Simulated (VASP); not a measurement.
# Rh (Im-3m) in VASP: notebook

Rh is run at these levels: PBE; tasks: relaxation of cell and atoms, single point.

Program: VASP 6.6.1. These are calculated values, not measurements. Logs are shortened: lines on timing, memory, paths and dates and some standing lists are left out, and cuts for length are marked.

## 1. The cell of the first run

Symmetry: Im-3m, No. 229, cubic system. The conventional cell has a = 3.070 Å, b = 3.070 Å, c = 3.070 Å, α = 90.00°, β = 90.00°, γ = 90.00°. Within 3.5 Å of Rh (site symmetry m-3m) lie 14 Rh at 2.66 to 3.07 Å.

This isn't the form of Rh at room conditions, which is fcc.

## 2. Relaxation of cell and atoms, PBE

The input, INCAR:

```
PREC = Accurate
ENCUT = 500
EDIFF = 1E-7
ISMEAR = 0
SIGMA = 0.1
LREAL = False
LASPH = True
NELM = 120
ALGO = Normal
ISIF = 3
LWAVE = False
LCHARG = False
GGA = PE
IBRION = 2
NSW = 100
EDIFFG = -0.002
GGA_COMPAT = False
NELMIN = 4
```

The input, KPOINTS:

```
Automatic mesh
0
Gamma
  20 20 20
```

The input, POSCAR:

```
Rh
1.0
   -1.5349872470      1.5349872470      1.5349872470
    1.5349872470     -1.5349872470      1.5349872470
    1.5349872470      1.5349872470     -1.5349872470
Rh
1
Direct
    0.0000000000      0.0000000000      0.0000000000
```

Potentials or basis: VASP PAW PBE potentials, release 64 (Rh_pv).

On the command line:

```
$ cat potpaw_PBE.64/Rh_pv/POTCAR > POTCAR
$ mpirun -np 1 vasp_std > vasp.out
```

OUTCAR:

```text
PREC = Accurate
   ENCUT = 500
   EDIFF = 1E-7
   ISMEAR = 0
   LREAL = False
   LASPH = True
   NELM = 120
   ISIF = 3
   GGA = PE
   IBRION = 2
   NSW = 100
   EDIFFG = -0.002
   NELMIN = 4

 ion  position               nearest neighbor table
   1  0.000  0.000  0.000-

  LATTYP: Found a body centered cubic cell.
 ALAT       =     3.0699744940

  Lattice vectors:

 A1 = (  -1.5349872470,   1.5349872470,   1.5349872470)
 A2 = (   1.5349872470,  -1.5349872470,   1.5349872470)
 A3 = (   1.5349872470,   1.5349872470,  -1.5349872470)

Analysis of symmetry for initial positions (statically):
=====================================================================
 Subroutine PRICEL returns:
 Original cell was already a primitive cell.

 Routine SETGRP: Setting up the symmetry group for a
 body centered cubic supercell.

 Subroutine GETGRP returns: Found 48 space group operations
 (whereof 48 operations were pure point group operations)
 out of a pool of 48 trial point group operations.

The static configuration has the point symmetry O_h .

Analysis of symmetry for dynamics (positions and initial velocities):
=====================================================================
 Subroutine PRICEL returns:
 Original cell was already a primitive cell.

 Routine SETGRP: Setting up the symmetry group for a
 body centered cubic supercell.

 Subroutine GETGRP returns: Found 48 space group operations
 (whereof 48 operations were pure point group operations)
 out of a pool of 48 trial point group operations.

The dynamic configuration has the point symmetry O_h .

 Subroutine INISYM returns: Found 48 space group operations
 (whereof 48 operations are pure point group operations),
 and found     1 'primitive' translations

----------------------------------------------------------------------------------------

                                     Primitive cell

  volume of cell :      14.4669

  direct lattice vectors                    reciprocal lattice vectors
    -1.534987247  1.534987247  1.534987247     0.000000000  0.325735605  0.325735605
     1.534987247 -1.534987247  1.534987247     0.325735605  0.000000000  0.325735605
     1.534987247  1.534987247 -1.534987247     0.325735605  0.325735605  0.000000000

  length of vectors
     2.658675901  2.658675901  2.658675901     0.460659711  0.460659711  0.460659711

  position of ions in fractional coordinates (direct lattice)
     0.000000000  0.000000000  0.000000000

  ion indices of the primitive-cell ions
   primitive index   ion index
                 1           1

----------------------------------------------------------------------------------------

 KPOINTS: Automatic mesh

Automatic generation of k-mesh.
 Grid dimensions read from file:
 generate k-points for:   20   20   20

 Generating k-lattice:

  Cartesian coordinates                     Fractional coordinates (reciprocal lattice)
     0.000000000  0.016286780  0.016286780     0.050000000  0.000000000  0.000000000
     0.016286780  0.000000000  0.016286780     0.000000000  0.050000000  0.000000000
     0.016286780  0.016286780  0.000000000     0.000000000  0.000000000  0.050000000

  Length of vectors
     0.023032986  0.023032986  0.023032986

  Shift w.r.t. Gamma in fractional coordinates (k-lattice)
     0.000000000  0.000000000  0.000000000

 Subroutine IBZKPT returns following result:
 ===========================================

 Found    256 irreducible k-points:

 Following reciprocal coordinates:
            Coordinates               Weight
  0.000000  0.000000  0.000000      1.000000
  0.050000  0.000000  0.000000     12.000000
  0.100000  0.000000  0.000000     12.000000
  0.150000  0.000000  0.000000     12.000000
  0.200000  0.000000  0.000000     12.000000
  0.250000  0.000000  0.000000     12.000000
[... 16 lines left out ...]
  0.200000  0.100000  0.000000     48.000000
  0.250000  0.100000  0.000000     48.000000
 [... further k-points ...]
   k-points           NKPTS =    256   k-points in BZ     NKDIM =    256   number of bands    NBANDS=     11
   number of dos      NEDOS =    301   number of ions     NIONS =      1
   total plane-waves  NPLWV =   8000
   dimension x,y,z NGX =    20 NGY =   20 NGZ =   20
   dimension x,y,z NGXF=    40 NGYF=   40 NGZF=   40
   ions per type =               1
   NGX,Y,Z   is equivalent  to a cutoff of  12.51, 12.51, 12.51 a.u.
   NGXF,Y,Z  is equivalent  to a cutoff of  25.01, 25.01, 25.01 a.u.
 SYSTEM =  unknown system
   PREC   = accura    normal or accurate (medium, high low for compatibility)
   ISTART =      0    job   : 0-new  1-cont  2-samecut
   ICHARG =      2    charge: 1-file 2-atom 10-const
   ISPIN  =      1    spin polarized calculation?
   LNONCOLLINEAR =      F non collinear calculations
   LSORBIT =      F    spin-orbit coupling
   LASPH  =      T    aspherical Exc in radial PAW
   ENCUT  =  500.0 eV  36.75 Ry    6.06 a.u.   4.85  4.85  4.85*2*pi/ulx,y,z
   NELM   =    120;   NELMIN=  4; NELMDL= -5     # of ELM steps
   EDIFF  = 0.1E-06   stopping-criterion for ELM
   LREAL  =      F    real-space projection
   EDIFFG = -.2E-02   stopping-criterion for IOM
   NSW    =    100    number of steps for IOM
   IBRION =      2    ionic relax: 0-MD 1-quasi-New 2-CG
   NFREE  =      1    steps in history (QN), initial steepest desc. (CG)
   ISIF   =      3    stress and relaxation
   ISYM   =      2    0-nonsym 1-usesym 2-fastsym
   POTIM  = 0.5000    time-step for ionic-motion
   TEBEG  =    0.0;   TEEND  =   0.0 temperature during run
   PSTRESS=    0.0 pullay stress
   NELECT =      15.0000    total number of electrons
   NUPDOWN=      -1.0000    fix difference up-down
   EMIN   =  10.00;   EMAX   =-10.00  energy-range for DOS
   EFERMI =   0.00;   METHOD = LEGACY
   ISMEAR =     0;   SIGMA  =   0.10  broadening in eV -4-tet -1-fermi 0-gaus
   EFERMI_NEDOS =   21; number of points for ismear=-14 and -15
   IALGO  =     38    algorithm
   IMIX   =      4    mixing-type and parameters
     AMIX     =   0.40;   BMIX     =  1.00
     AMIX_MAG =   1.60;   BMIX_MAG =  1.00
  volume/ion in A,a.u.               =      14.47        97.63
  Fermi-wavevector in a.u.,A,eV,Ry     =   1.656967  3.131213 37.355327  2.745539
  Thomas-Fermi vector in A             =   2.744801
   LORBIT       =      0    0 simple, 1 ext, 2 COOP (PROOUT), +10 PAW based schemes
   GGA     = PE    functional components
   LHFCALC =     F    Hartree Fock is set to
   AEXX    =    0.0000 exact exchange contribution
   IVDW    =     0    specifies the selected vdW correction
   LEPSILON=     F    determine dielectric tensor
   LRPA    =     F    only Hartree local field effects (RPA)
 conjugate gradient relaxation of ions
 non-spin polarized calculation
 Gauss-broadening in eV      SIGMA  =   0.10
  energy-cutoff  :      500.00
  volume of cell :       14.47
 maximum number of plane-waves:       378
   NGX =  9   NGY =  9   NGZ =  9

--------------------------------------- Ionic step        1  -------------------------------------------

 number of electron      15.0000005 magnetization

 Free energy of the ion-electron system (eV)
  ---------------------------------------------------
  ext. energy  EPLUGINS =         0.00000000
  ---------------------------------------------------
  free energy    TOTEN  =        -6.91310905 eV

  energy without entropy =       -6.89969663  energy(sigma->0) =       -6.90640284

------------------------ aborting loop because EDIFF is reached ----------------------------------------

  FORCE on cell =-STRESS in cart. coord.  units (eV):
  Direction    XX          YY          ZZ          XY          YZ          ZX
  --------------------------------------------------------------------------------------
  -------------------------------------------------------------------------------------
  Total        0.0053305      0.0053305      0.0053305      0.0000000     -0.0000000      0.0000000
  in kB        0.5903443      0.5903443      0.5903443      0.0000000     -0.0000000      0.0000000
  external PRESSURE =       0.5903443 kB  Pullay stress =       0.0000000 kB
[... 55 lines left out ...]
  energy  without entropy=       -6.8996808176  energy(sigma->0) =       -6.90639336

--------------------------------------- Ionic step        3  -------------------------------------------

 number of electron      15.0000005 magnetization

 Free energy of the ion-electron system (eV)
  ---------------------------------------------------
  ext. energy  EPLUGINS =         0.00000000
  ---------------------------------------------------
  free energy    TOTEN  =        -6.91310963 eV

  energy without entropy =       -6.89969404  energy(sigma->0) =       -6.90640183

 E-fermi :  10.8225     XC(G=0): -13.6851

 val. band max:       10.8131428193   @ k =   0.3500   0.2500   0.0500
 cond. band min:      10.8264105333   @ k =   0.3000   0.2500   0.0500
 fundamental gap:      0.0132677140
 Fermi energy:        10.8225179508

 k-point     1 :       0.0000    0.0000    0.0000
  band No.  band energies     occupation
      1     -35.1420      2.00000
      2     -35.1420      2.00000
      3     -35.1420      2.00000
      4       3.4137      2.00000
      5       8.0835      2.00000
      6       8.0835      2.00000
      7       8.0835      2.00000
      8      10.4114      2.00000
      9      10.4114      2.00000
     10      29.2655      0.00000
     11      29.2655      0.00000
[... 309 lines left out ...]
 k-point    24 :       0.2500    0.1000    0.0000
  band No.  band energies     occupation
      1     -35.5646      2.00000
      2     -35.2865      2.00000
      3     -35.1638      2.00000
      4       5.7689      2.00000
      5       7.1518      2.00000
      6       8.2954      2.00000
      7       9.9689      2.00000
      8      10.6774      1.95991
      9      11.2113      0.00000
     10      25.1702      0.00000
     11      27.1281      0.00000

 [... further k-points ...]

------------------------ aborting loop because EDIFF is reached ----------------------------------------

  FORCE on cell =-STRESS in cart. coord.  units (eV):
  Direction    XX          YY          ZZ          XY          YZ          ZX
  --------------------------------------------------------------------------------------
  -------------------------------------------------------------------------------------
  Total        0.0003205      0.0003205      0.0003205      0.0000000      0.0000000      0.0000000
  in kB        0.0354843      0.0354843      0.0354843      0.0000000      0.0000000      0.0000000
  external PRESSURE =       0.0354843 kB  Pullay stress =       0.0000000 kB
[... 16 lines left out ...]
  FREE ENERGIE OF THE ION-ELECTRON SYSTEM (eV)
  ---------------------------------------------------
  free  energy   TOTEN  =        -6.9131096278 eV

  energy  without entropy=       -6.8996940387  energy(sigma->0) =       -6.90640183

 reached required accuracy - stopping structural energy minimisation
```

Run time: 56 s. Hardware: 1 thread of Intel Xeon 8481C, shared host; peak memory 0.16 GiB.

Results:

* Free energy: -6.9131 eV
* Relaxed volume: 14.47 Å³/atom
* Relaxed cell: a = 2.659 Å, b = 2.659 Å, c = 2.659 Å, α = 109.47°, β = 109.47°, γ = 109.47°
* Space group after relaxing (to 0.1 Å): Im-3m (No. 229)
* Energy gained by relaxing: 0.0 meV/atom
* Ionic steps: 3
* Pressure after relaxing: 0.0 GPa
* Band gap on the k mesh: zero (an odd number of electrons rules out a gap without spin polarisation)

Final structure:
```cif
data_structure
_symmetry_space_group_name_H-M 'P 1'
_symmetry_Int_Tables_number 1
_cell_length_a 2.6589
_cell_length_b 2.6589
_cell_length_c 2.6589
_cell_angle_alpha 109.471
_cell_angle_beta 109.471
_cell_angle_gamma 109.471
_cell_volume 14.47
loop_
_atom_site_label
_atom_site_type_symbol
_atom_site_fract_x
_atom_site_fract_y
_atom_site_fract_z
_atom_site_occupancy
Rh1 Rh 0.00000 0.00000 0.00000 1
```

Levels at points of the mesh, in eV from the Fermi level:
| k point | band 4 | band 5 | band 6 | band 7 | band 8 | band 9 | band 10 | band 11 |
| --- | --- | --- | --- | --- | --- | --- | --- | --- |
| (0.00, 0.00, 0.00) | -7.41 | -2.74 | -2.74 | -2.74 | -0.41 | -0.41 | 18.44 | 18.44 |
| (0.50, 0.00, 0.00) | -5.53 | -4.18 | -0.47 | -0.09 | 1.36 | 1.53 | 9.02 | 14.57 |
| (0.50, 0.50, 0.50) | -5.51 | -5.51 | 1.05 | 1.05 | 1.05 | 9.34 | 9.34 | 9.34 |

## 3. Single point, PBE

This run uses another cell than the first one, of 13.80 Å³/atom.

The input, INCAR:

```
SYSTEM = Rh
ALGO = Normal
EDIFF = 1E-6
ENCUT = 500
GGA = PE
GGA_COMPAT = .FALSE.
ISIF = 2
ISMEAR = 0
LASPH = .TRUE.
LCHARG = .FALSE.
LREAL = .FALSE.
LWAVE = .FALSE.
NBANDS = 14
NELM = 120
PREC = Accurate
SIGMA = 0.1
```

The input, KPOINTS:

```
k-points
0
G
  8 8 8
  0 0 0
```

The input, POSCAR:

```
Rh
1.0
   -1.5110298079      1.5110298079      1.5110298079
    1.5110298079     -1.5110298079      1.5110298079
    1.5110298079      1.5110298079     -1.5110298079
Rh
1
Direct
    0.0000000000      0.0000000000      0.0000000000
```

Potentials or basis: VASP PAW PBE potentials, release 64 (Rh_pv).

On the command line:

```
$ cat potpaw_PBE.64/Rh_pv/POTCAR > POTCAR
$ mpirun -np 1 vasp_std > vasp.out
```

OUTCAR:

```text
SYSTEM = Rh
   EDIFF = 1E-6
   ENCUT = 500
   GGA = PE
   ISIF = 2
   ISMEAR = 0
   LASPH = .TRUE.
   LREAL = .FALSE.
   NELM = 120
   PREC = Accurate

 ion  position               nearest neighbor table
   1  0.000  0.000  0.000-

  LATTYP: Found a body centered cubic cell.
 ALAT       =     3.0220596158

  Lattice vectors:

 A1 = (  -1.5110298079,   1.5110298079,   1.5110298079)
 A2 = (   1.5110298079,  -1.5110298079,   1.5110298079)
[... 585 lines left out ...]
     12      29.3075      0.00000
     13      31.7281      0.00000
     14      32.6840      0.00000

 [... further k-points ...]

------------------------ aborting loop because EDIFF is reached ----------------------------------------

  FORCE on cell =-STRESS in cart. coord.  units (eV):
  Direction    XX          YY          ZZ          XY          YZ          ZX
  --------------------------------------------------------------------------------------
  -------------------------------------------------------------------------------------
  Total        1.0857654      1.0857654      1.0857654     -0.0000000      0.0000000      0.0000000
  in kB      126.0571567    126.0571567    126.0571567     -0.0000000      0.0000000      0.0000000
  external PRESSURE =     126.0571567 kB  Pullay stress =       0.0000000 kB

 VOLUME and BASIS-vectors are now :
 -----------------------------------------------------------------------------
  energy-cutoff  :      500.00
  volume of cell :       13.80
      direct lattice vectors                 reciprocal lattice vectors
    -1.511029808  1.511029808  1.511029808     0.000000000  0.330900157  0.330900157
     1.511029808 -1.511029808  1.511029808     0.330900157  0.000000000  0.330900157
     1.511029808  1.511029808 -1.511029808     0.330900157  0.330900157  0.000000000

 POSITION                                       TOTAL-FORCE (eV/Angst)
 -----------------------------------------------------------------------------------
      0.00000      0.00000      0.00000        -0.000000     -0.000000     -0.000000
 -----------------------------------------------------------------------------------
    total drift:                                0.000000     -0.000000      0.000000

  FREE ENERGIE OF THE ION-ELECTRON SYSTEM (eV)
  ---------------------------------------------------
  free  energy   TOTEN  =        -6.8811358427 eV

  energy  without entropy=       -6.8687093446  energy(sigma->0) =       -6.87492259
```

OSZICAR:

```text
N       E                     dE             d eps       ncg     rms          rms(c)
DAV:   1     0.116062786553E+03    0.11606E+03   -0.87125E+03   812   0.110E+03
DAV:   2    -0.580566001237E+01   -0.12187E+03   -0.11649E+03   914   0.332E+02
DAV:   3    -0.727762611225E+01   -0.14720E+01   -0.14690E+01   950   0.408E+01
DAV:   4    -0.728307858966E+01   -0.54525E-02   -0.54523E-02   968   0.251E+00
DAV:   5    -0.728312928352E+01   -0.50694E-04   -0.50694E-04   920   0.214E-01    0.105E+01
DAV:   6    -0.690118297218E+01    0.38195E+00   -0.62222E-01   890   0.108E+01    0.419E+00
DAV:   7    -0.688413055778E+01    0.17052E-01   -0.20238E-02   956   0.171E+00    0.186E+00
DAV:   8    -0.688122877041E+01    0.29018E-02   -0.34421E-03   854   0.773E-01    0.185E-01
DAV:   9    -0.688113440847E+01    0.94362E-04   -0.80272E-05   932   0.123E-01    0.123E-02
DAV:  10    -0.688113606360E+01   -0.16551E-05   -0.23050E-06   918   0.186E-02    0.199E-03
DAV:  11    -0.688113584271E+01    0.22089E-06   -0.14614E-07   460   0.483E-03
   1 F= -.68811358E+01 E0= -.68749226E+01  d E =-.124265E-01
```

stdout:

```text
POSCAR found type information on POSCAR Rh
 POSCAR found :  1 types and       1 ions
 scaLAPACK will be used
 LDA part: xc-table for (Slater+PW92), standard interpolation
 POSCAR, INCAR and KPOINTS ok, starting setup
 FFT: planning ... GRIDC
 FFT: planning ... GRID_SOFT
 FFT: planning ... GRID
 WAVECAR not read
 entering main loop
```

Wall time 6 s (1 thread of Intel Xeon 8481C, shared host); peak memory 0.12 GiB.

What came out:

| Item | Value |
| --- | --- |
| Free energy | -6.8811 eV |
| Pressure | 12.6 GPa |
| Band gap on the k mesh | zero (an odd number of electrons rules out a gap without spin polarisation) |

Levels at points of the mesh, in eV from the Fermi level:
| k point | band 6 | band 7 | band 8 | band 9 | band 10 | band 11 |
| --- | --- | --- | --- | --- | --- | --- |
| (0.00, 0.00, 0.00) | -2.95 | -2.95 | -0.45 | -0.45 | 18.52 | 18.52 |
| (0.50, 0.00, 0.00) | -0.51 | -0.09 | 1.35 | 1.65 | 9.53 | 14.66 |
| (0.50, 0.50, 0.50) | 1.13 | 1.13 | 1.13 | 9.57 | 9.57 | 9.57 |

Caveat: the k points lie up to 0.37 Å⁻¹ apart, too coarse for converged energies and pressures of a metal.

(Part 1 of 2 ends here.)

The gap in the log of VASP goes by the Fermi energy; the results here count the filled bands.